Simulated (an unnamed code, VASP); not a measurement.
# Two plane-wave programs on Sb

```
CELL_PARAMETERS angstrom
3.11211 0.00000 0.00000
0.00000 3.11211 0.00000
0.00000 0.00000 3.11211
ATOMIC_POSITIONS crystal
Sb 0.00000 0.00000 0.00000
```

Alike in both runs: functional PBE; k mesh 12 × 12 × 12; occupations gaussian, width 0.1 eV; no spin polarisation.

The unnamed code relaxed the structure, and its values are those at the end. VASP's run is a single point on that final structure, the one shown.

|  | VASP | unnamed code |
| --- | --- | --- |
| version | VASP 6.6.1 | unnamed code |
| potentials or method | VASP PAW PBE potentials, release 64 (Sb) | scalar-relativistic, plane waves, PAW |
| plane-wave cutoff (eV) | 520 | 420 |
| valence electrons in the cell | 5 | 15 |

|  | VASP | unnamed code | unnamed code less VASP |
| --- | --- | --- | --- |
| gap on the k mesh at the Fermi level (eV) | none | none | - |
| pressure (GPa) | -0.1 | -0.1 | +0.03 |

A gap of «none» marks a metal or a gap that the smearing closes. VASP's potentials hold 5 valence electrons a cell and the unnamed code's 15, so a difference there can come from the potentials and not from the codes.

Neither program's run includes spin-orbit coupling.

Run times:

|  | unnamed code | VASP |
| --- | --- | --- |
| wall time | 2.7 s | not given |
| run on | 2 threads | 1 core |
| processor | Intel Xeon Platinum 8581C (Emerald Rapids) | AMD EPYC 9R45 (Zen 5) |
| launch command | `dft run input.yaml --threads 2 --pin off --max-ram 5120MiB --backend cpu --events-out ev --progress --plain --runs-dir out` | `mpirun -np 1 vasp_std > vasp.out` |

Each run was timed once on a host shared with other jobs, which can slow it. The unnamed code's time covers its whole relaxation, of 4 steps. The unnamed code was a development build.
